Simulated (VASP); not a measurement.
# Al4Si in VASP: a series of runs

Runs on Al4Si. Level: PBE+D3(BJ). Tasks: single point, relaxation of the atoms.

Program: VASP 6.6.1. These are calculated values, not measurements. Logs are shortened: lines on timing, memory, paths and dates and some standing lists are left out, and cuts for length are marked.

**1. The cell of the first run**

The cell holds a slab with vacuum, 5 atoms: a = 2.816 Å, b = 2.816 Å, c = 25.898 Å, α = 90.00°, β = 90.00°, γ = 120.00°.

**2. Single point, PBE+D3(BJ)**

INCAR

```
PREC     = Accurate       # precision mode
ENCUT    = 400            # plane-wave cutoff, eV
EDIFF    = 1E-6           # SCF threshold, eV
ISMEAR   = 0              # smearing method
SIGMA    = 0.1            # smearing width, eV
LREAL    = F              # projectors in reciprocal space
LASPH    = T              # aspherical terms in the spheres
NELM     = 120            # most SCF steps
ALGO     = Normal         # electronic algorithm
ISIF     = 2              # what is computed and relaxed
LWAVE    = F              # write WAVECAR
LCHARG   = F              # write CHGCAR
LDIPOL   = T            
IDIPOL   = 3            
DIPOL    = 0.5 0.5 0.507
GGA      = PE             # functional
IVDW     = 12             # dispersion correction
NBANDS   = 16             # bands
GGA_COMPAT= F            
NELMDL   = -8
```

KPOINTS

```
Automatic mesh
0
Gamma
  12 12 1
```

POSCAR

```
Al4Si
1.0
    2.8162173067      0.0000000000      0.0000000000
   -1.4081086533      2.4389157302      0.0000000000
    0.0000000000      0.0000000000     25.8982954061
Al Si
4 1
Direct
    0.6666666667      0.3333333333      0.3282069289
    0.3333333333      0.6666666667      0.4169939231
    0.0000000000      0.0000000000      0.5056413214
    0.6666666667      0.3333333333      0.5939004434
    0.6666666667      0.3333333333      0.6918919064
```

Potentials or basis: VASP PAW PBE potentials, release 64 (Al, Si).

The run is started by

```console
> cat potpaw_PBE.64/Al/POTCAR potpaw_PBE.64/Si/POTCAR > POTCAR
> mpirun -np 1 vasp_std > vasp.out
```

OUTCAR:

```text
PREC = Accurate
   ENCUT = 400
   EDIFF = 1E-6
   ISMEAR = 0
   LREAL = F
   LASPH = T
   NELM = 120
   ISIF = 2
   GGA = PE
   IVDW = 12
   NELMDL = -8
 IVDW          = 12

 ion  position               nearest neighbor table
   1  0.667  0.333  0.328-   2 2.82   2 2.82   2 2.82
   2  0.333  0.667  0.417-   3 2.81   3 2.81   3 2.81   1 2.82   1 2.82   1 2.82
   3  0.000  0.000  0.506-   4 2.81   4 2.81   4 2.81   2 2.81   2 2.81   2 2.81
   4  0.667  0.333  0.594-   5 2.54   3 2.81   3 2.81   3 2.81
   5  0.667  0.333  0.692-   4 2.54

  LATTYP: Found a hexagonal cell.
 ALAT       =     2.8162173067
 C/A-ratio  =     9.1961282052

  Lattice vectors:

 A1 = (   2.8162173067,   0.0000000000,   0.0000000000)
 A2 = (  -1.4081086533,   2.4389157302,   0.0000000000)
 A3 = (   0.0000000000,   0.0000000000,  25.8982954061)

Analysis of symmetry for initial positions (statically):
=====================================================================
 Subroutine PRICEL returns:
 Original cell was already a primitive cell.

 Routine SETGRP: Setting up the symmetry group for a
 hexagonal supercell.

 Subroutine GETGRP returns: Found  6 space group operations
 (whereof  6 operations were pure point group operations)
 out of a pool of 24 trial point group operations.

The static configuration has the point symmetry C_3v.

Analysis of symmetry for dynamics (positions and initial velocities):
=====================================================================
 Subroutine PRICEL returns:
 Original cell was already a primitive cell.

 Routine SETGRP: Setting up the symmetry group for a
 hexagonal supercell.

 Subroutine GETGRP returns: Found  6 space group operations
 (whereof  6 operations were pure point group operations)
 out of a pool of 24 trial point group operations.

The dynamic configuration has the point symmetry C_3v.

 Subroutine INISYM returns: Found  6 space group operations
 (whereof  6 operations are pure point group operations),
 and found     1 'primitive' translations

----------------------------------------------------------------------------------------

                                     Primitive cell

  volume of cell :     177.8829

  direct lattice vectors                    reciprocal lattice vectors
     2.816217307  0.000000000  0.000000000     0.355086235  0.205009133  0.000000000
    -1.408108653  2.438915730  0.000000000     0.000000000  0.410018267  0.000000000
     0.000000000  0.000000000 25.898295406     0.000000000  0.000000000  0.038612580

  length of vectors
     2.816217307  2.816217307 25.898295406     0.410018267  0.410018267  0.038612580

  position of ions in fractional coordinates (direct lattice)
     0.666666667  0.333333333  0.328206929
     0.333333333  0.666666667  0.416993923
     0.000000000  0.000000000  0.505641321
     0.666666667  0.333333333  0.593900443
     0.666666667  0.333333333  0.691891906

  ion indices of the primitive-cell ions
   primitive index   ion index
                 1           1
                 2           2
                 3           3
                 4           4
                 5           5

----------------------------------------------------------------------------------------

 KPOINTS: Automatic mesh

Automatic generation of k-mesh.
 Grid dimensions read from file:
 generate k-points for:   12   12    1

 Generating k-lattice:

  Cartesian coordinates                     Fractional coordinates (reciprocal lattice)
     0.029590520  0.017084094  0.000000000     0.083333333 -0.000000000  0.000000000
     0.000000000  0.034168189  0.000000000     0.000000000  0.083333333  0.000000000
     0.000000000  0.000000000  0.038612580     0.000000000  0.000000000  1.000000000

  Length of vectors
     0.034168189  0.034168189  0.038612580

  Shift w.r.t. Gamma in fractional coordinates (k-lattice)
     0.000000000  0.000000000  0.000000000

 Subroutine IBZKPT returns following result:
 ===========================================

 Found     19 irreducible k-points:

 Following reciprocal coordinates:
            Coordinates               Weight
  0.000000  0.000000  0.000000      1.000000
  0.083333  0.000000  0.000000      6.000000
  0.166667  0.000000  0.000000      6.000000
  0.250000  0.000000  0.000000      6.000000
  0.333333  0.000000  0.000000      6.000000
  0.416667  0.000000  0.000000      6.000000
[... 11 lines left out ...]
  0.333333  0.250000  0.000000     12.000000
  0.333333  0.333333  0.000000      2.000000
   k-points           NKPTS =     19   k-points in BZ     NKDIM =     19   number of bands    NBANDS=     16
   number of dos      NEDOS =    301   number of ions     NIONS =      5
   total plane-waves  NPLWV =  58320
   dimension x,y,z NGX =    18 NGY =   18 NGZ =  180
   dimension x,y,z NGXF=    36 NGYF=   36 NGZF=  360
   ions per type =               4   1
   NGX,Y,Z   is equivalent  to a cutoff of  10.63, 10.63, 11.55 a.u.
   NGXF,Y,Z  is equivalent  to a cutoff of  21.25, 21.25, 23.11 a.u.
 SYSTEM =  unknown system
   PREC   = accura    normal or accurate (medium, high low for compatibility)
   ISTART =      0    job   : 0-new  1-cont  2-samecut
   ICHARG =      2    charge: 1-file 2-atom 10-const
   ISPIN  =      1    spin polarized calculation?
   LNONCOLLINEAR =      F non collinear calculations
   LSORBIT =      F    spin-orbit coupling
   LASPH  =      T    aspherical Exc in radial PAW
   ENCUT  =  400.0 eV  29.40 Ry    5.42 a.u.   4.59  4.59 42.23*2*pi/ulx,y,z
   NELM   =    120;   NELMIN=  2; NELMDL= -8     # of ELM steps
   EDIFF  = 0.1E-05   stopping-criterion for ELM
   LREAL  =      F    real-space projection
[... 7 lines left out ...]
   TEBEG  =    0.0;   TEEND  =   0.0 temperature during run
   PSTRESS=    0.0 pullay stress
   NELECT =      16.0000    total number of electrons
   NUPDOWN=      -1.0000    fix difference up-down
   EMIN   =  10.00;   EMAX   =-10.00  energy-range for DOS
   EFERMI =   0.00;   METHOD = LEGACY
   ISMEAR =     0;   SIGMA  =   0.10  broadening in eV -4-tet -1-fermi 0-gaus
   EFERMI_NEDOS =   21; number of points for ismear=-14 and -15
   IALGO  =     38    algorithm
   IMIX   =      4    mixing-type and parameters
     AMIX     =   0.40;   BMIX     =  1.00
     AMIX_MAG =   1.60;   BMIX_MAG =  1.00
  volume/ion in A,a.u.               =      35.58       240.08
  Fermi-wavevector in a.u.,A,eV,Ry     =   0.733506  1.386125  7.320349  0.538030
  Thomas-Fermi vector in A             =   1.826231
   LORBIT       =      0    0 simple, 1 ext, 2 COOP (PROOUT), +10 PAW based schemes
   GGA     = PE    functional components
   LHFCALC =     F    Hartree Fock is set to
   AEXX    =    0.0000 exact exchange contribution
   IVDW    =    12    specifies the selected vdW correction
   LEPSILON=     F    determine dielectric tensor
   LRPA    =     F    only Hartree local field effects (RPA)
 non-spin polarized calculation
 Gauss-broadening in eV      SIGMA  =   0.10
  energy-cutoff  :      400.00
  volume of cell :      177.88
 maximum number of plane-waves:      3274
   NGX =  9   NGY =  9   NGZ = 85

 dipolmoment           0.000000      0.000000     -0.001037 electrons x Angstroem

 number of electron      16.0000000 magnetization

 dipolmoment           0.000000      0.000000      0.019119 electrons x Angstroem

 Free energy of the ion-electron system (eV)
  ---------------------------------------------------
  ext. energy  EPLUGINS =         0.00000000
  ---------------------------------------------------
  free energy    TOTEN  =       -19.11225707 eV

  energy without entropy =      -19.10532509  energy(sigma->0) =      -19.10879108

 E-fermi :   1.4218     XC(G=0):  -5.3949

 val. band max:        1.3019726759   @ k =   0.3333   0.2500   0.0000
 cond. band min:       1.4244712683   @ k =   0.4167   0.1667   0.0000
 fundamental gap:      0.1224985925
 Fermi energy:         1.4217837546

 k-point     1 :       0.0000    0.0000    0.0000
  band No.  band energies     occupation
      1      -9.8723      2.00000
      2      -9.4348      2.00000
      3      -8.3793      2.00000
      4      -6.7204      2.00000
      5      -4.6022      2.00000
      6      -2.5715      2.00000
[... 8 lines left out ...]
     15       9.3887      0.00000
     16      10.7840      0.00000

 k-point     2 :       0.0833    0.0000    0.0000
  band No.  band energies     occupation
      1      -9.7020      2.00000
      2      -9.2644      2.00000
      3      -8.2088      2.00000
      4      -6.5510      2.00000
      5      -4.4341      2.00000
      6      -2.4121      2.00000
[... 8 lines left out ...]
     15       9.5256      0.00000
     16       9.7429      0.00000

 k-point     3 :       0.1667    0.0000    0.0000
  band No.  band energies     occupation
      1      -9.1927      2.00000
      2      -8.7543      2.00000
      3      -7.6988      2.00000
      4      -6.0445      2.00000
      5      -3.9323      2.00000
      6      -1.9356      2.00000
[... 8 lines left out ...]
     15       7.8978      0.00000
     16       8.1147      0.00000

 k-point     4 :       0.2500    0.0000    0.0000
  band No.  band energies     occupation
      1      -8.3487      2.00000
      2      -7.9085      2.00000
      3      -6.8532      2.00000
      4      -5.2053      2.00000
      5      -3.1049      2.00000
      6      -1.1503      2.00000
[... 8 lines left out ...]
     15       7.3282      0.00000
     16       8.2951      0.00000
[... 229 lines left out ...]
 k-point    17 :       0.2500    0.2500    0.0000
  band No.  band energies     occupation
      1      -5.3713      2.00000
      2      -4.9118      2.00000
      3      -3.8609      2.00000
      4      -2.2518      2.00000
      5      -0.3355      2.00000
      6       0.1556      2.00000
[... 8 lines left out ...]
     15       4.5287      0.00000
     16       5.8792      0.00000

 k-point    18 :       0.3333    0.2500    0.0000
  band No.  band energies     occupation
      1      -3.8184      2.00000
      2      -3.3023      2.00000
      3      -2.2773      2.00000
      4      -1.6574      2.00000
      5      -1.2701      2.00000
      6      -0.7496      2.00000
[... 8 lines left out ...]
     15       3.9374      0.00000
     16       5.1103      0.00000

 k-point    19 :       0.3333    0.3333    0.0000
  band No.  band energies     occupation
      1      -2.7805      2.00000
      2      -1.6641      2.00000
      3      -1.6626      2.00000
      4      -1.6620      2.00000
      5      -1.2513      2.00000
      6      -1.1197      2.00000
[... 8 lines left out ...]
     15       3.7644      0.00000
     16       4.5750      0.00000

------------------------ aborting loop because EDIFF is reached ----------------------------------------

 vacuum level on the upper side and lower side of the slab       (xc-potential included)         0.066        -0.389

 Edisp (eV)   -1.42722

 E8    (eV) :    -0.6467

  FORCE on cell =-STRESS in cart. coord.  units (eV):
  Direction    XX          YY          ZZ          XY          YZ          ZX
  --------------------------------------------------------------------------------------
  -------------------------------------------------------------------------------------
  Total      -0.98179    -0.98179     0.06816    -0.00000     0.00000    -0.00000
  in kB      -8.84291    -8.84291     0.61387    -0.00000     0.00000    -0.00000
  external pressure =       -5.69 kB  Pullay stress =        0.00 kB

 VOLUME and BASIS-vectors are now :
 -----------------------------------------------------------------------------
  energy-cutoff  :      400.00
  volume of cell :      177.88
      direct lattice vectors                 reciprocal lattice vectors
     2.816217307  0.000000000  0.000000000     0.355086235  0.205009133  0.000000000
    -1.408108653  2.438915730  0.000000000     0.000000000  0.410018267  0.000000000
     0.000000000  0.000000000 25.898295406     0.000000000  0.000000000  0.038612580

 POSITION                                       TOTAL-FORCE (eV/Angst)
 -----------------------------------------------------------------------------------
      1.40811      0.81297      8.50000        -0.000000      0.000000     -0.041209
     -0.00000      1.62594     10.79943         0.000000      0.000000      0.041361
      0.00000      0.00000     13.09525        -0.000000      0.000000      0.000081
      1.40811      0.81297     15.38101        -0.000000      0.000000      0.001654
      1.40811      0.81297     17.91882         0.000000     -0.000000     -0.001887
 -----------------------------------------------------------------------------------
    total drift:                               -0.000000      0.000000     -0.000004

  FREE ENERGIE OF THE ION-ELECTRON SYSTEM (eV)
  ---------------------------------------------------
  free  energy   TOTEN  =       -20.5394756010 eV

  energy  without entropy=      -20.5325436259  energy(sigma->0) =      -20.53600961

 vacuum level on the upper side and lower side of the slab         5.867         5.420
```

Wall time 78 s (1 thread of Intel Xeon 6975P-C, shared host); peak memory 0.24 GiB.

Results:

```yaml
Free_energy: -20.5395 eV
Largest_force: 0.041 eV/Å
Band_gap_on_the_k_mesh: zero (bands 8 and 9 overlap by 3.73 eV)
Dispersion_energy_per_atom: -0.285 eV
```

Forces in eV/Å, atoms in the order of the input:
```
Al   0.000  0.000 -0.041
Al   0.000  0.000  0.041
Al   0.000  0.000  0.000
Al   0.000  0.000  0.002
Si   0.000  0.000 -0.002
```

**3. Single point, PBE+D3(BJ)**

INCAR

```
SYSTEM = Al4Si
PREC = Accurate
ENCUT = 400
EDIFF = 1E-6
ISMEAR = 0
SIGMA = 0.1
LREAL = .FALSE.
LASPH = .TRUE.
NELM = 120
ALGO = Normal
ISIF = 2
LWAVE = .FALSE.
LCHARG = .FALSE.
LDIPOL = .TRUE.
IDIPOL = 3
DIPOL = 0.5 0.5 0.506
GGA = PE
IVDW = 12
NBANDS = 16
GGA_COMPAT = .FALSE.
NELMDL = -8
```

KPOINTS

```
Automatic mesh
0
G
  12 12 1
  0 0 0
```

POSCAR

```
Al4Si
1.0
    2.8162173067      0.0000000000      0.0000000000
   -1.4081086533      2.4389157302      0.0000000000
    0.0000000000      0.0000000000     25.8982954061
Al Si
4 1
Direct
    0.6666666667      0.3333333333      0.3282069289
    0.3333333333      0.6666666667      0.4169939231
    0.0000000000      0.0000000000      0.5067767426
    0.6666666667      0.3333333333      0.5968184707
    0.0000000000      0.0000000000      0.6816778639
```

Potentials or basis: VASP PAW PBE potentials, release 64 (Al, Si).

The run is started by

```console
> cat potpaw_PBE.64/Al/POTCAR potpaw_PBE.64/Si/POTCAR > POTCAR
> mpirun -np 1 vasp_std > vasp.out
```

Wall time 82 s (1 thread of Intel Xeon 6975P-C, shared host); peak memory 0.24 GiB.

The run converged. Its results:

```
Free energy                : -20.6556 eV
Largest force              : 0.121 eV/Å
Band gap on the k mesh     : zero (bands 8 and 9 overlap by 3.90 eV)
Dispersion energy per atom : -0.288 eV
```

Forces in eV/Å, atoms in the order of the input:
```
Al   0.000  0.000 -0.110
Al   0.000  0.000  0.121
Al   0.000  0.000 -0.006
Al   0.000  0.000 -0.003
Si   0.000  0.000 -0.002
```

Levels at points of the mesh, in eV from the Fermi level:
```tsv
k point	band 5	band 6	band 7	band 8	band 9	band 10	band 11	band 12
(0.00, 0.00, 0.00)	-6.07	-3.99	-1.46	1.13	3.18	4.15	4.48	5.76
(0.50, 0.00, 0.00)	-3.79	-3.71	-2.42	-1.69	-0.37	0.14	1.55	2.16
```

**4. Single point, PBE+D3(BJ)**

INCAR

```
ALGO     = Normal         # electronic algorithm
DIPOL    = 0.5 0.5 0.506
EDIFF    = 1E-6           # SCF threshold, eV
ENCUT    = 400            # plane-wave cutoff, eV
GGA      = PE             # functional
GGA_COMPAT= False        
IDIPOL   = 3            
ISIF     = 2              # what is computed and relaxed
ISMEAR   = 0              # smearing method
IVDW     = 12             # dispersion correction
LASPH    = True           # aspherical terms in the spheres
LCHARG   = True           # write CHGCAR
LDIPOL   = True         
LELF     = True           # ELF
LREAL    = False          # projectors in reciprocal space
LVACPOTAV= True         
LVHAR    = True         
LWAVE    = False          # write WAVECAR
NBANDS   = 16             # bands
NELM     = 120            # most SCF steps
NELMDL   = -8           
PREC     = Accurate       # precision mode
SIGMA    = 0.1            # smearing width, eV
```

KPOINTS

```
k-points
0
Gamma
  12 12 1
```

POSCAR

```
Al4Si
1.0
    2.8162173067      0.0000000000      0.0000000000
   -1.4081086533      2.4389157302      0.0000000000
    0.0000000000      0.0000000000     25.8982954061
Al Si
4 1
Direct
    0.6666666667      0.3333333333      0.3282069289
    0.3333333333      0.6666666667      0.4169939231
    0.0000000000      0.0000000000      0.5069261756
    0.6666666667      0.3333333333      0.5964102413
    0.3333333333      0.6666666667      0.6810939120
```

The run is started by

```console
> cat potpaw_PBE.64/Al/POTCAR potpaw_PBE.64/Si/POTCAR > POTCAR
> mpirun -np 1 vasp_std > vasp.out
```

Run time: 83 s. Hardware: 1 thread of Intel Xeon 6975P-C, shared host; peak memory 0.24 GiB.

It converged, with:

| Quantity | Value |
| --- | --- |
| Free energy | -20.7081 eV |
| Largest force | 0.137 eV/Å |
| Band gap on the k mesh | zero (bands 8 and 9 overlap by 3.73 eV) |
| Dispersion energy per atom | -0.288 eV |

Forces on the atoms (eV/Å):
```
Al   0.000  0.000 -0.136
Al   0.000  0.000  0.137
Al   0.000  0.000  0.003
Al   0.000  0.000  0.000
Si   0.000  0.000 -0.004
```

Levels at points of the mesh, in eV from the Fermi level:
```csv
k point,band 6,band 7,band 8,band 9,band 10,band 11
"(0.00, 0.00, 0.00)",-3.98,-1.45,1.16,3.20,4.18,4.49
"(0.50, 0.00, 0.00)",-3.66,-2.44,-1.76,-0.28,0.18,1.54
```

(Part 1 of 2 ends here.)

The gap in the log of VASP goes by the Fermi energy; the results here count the filled bands.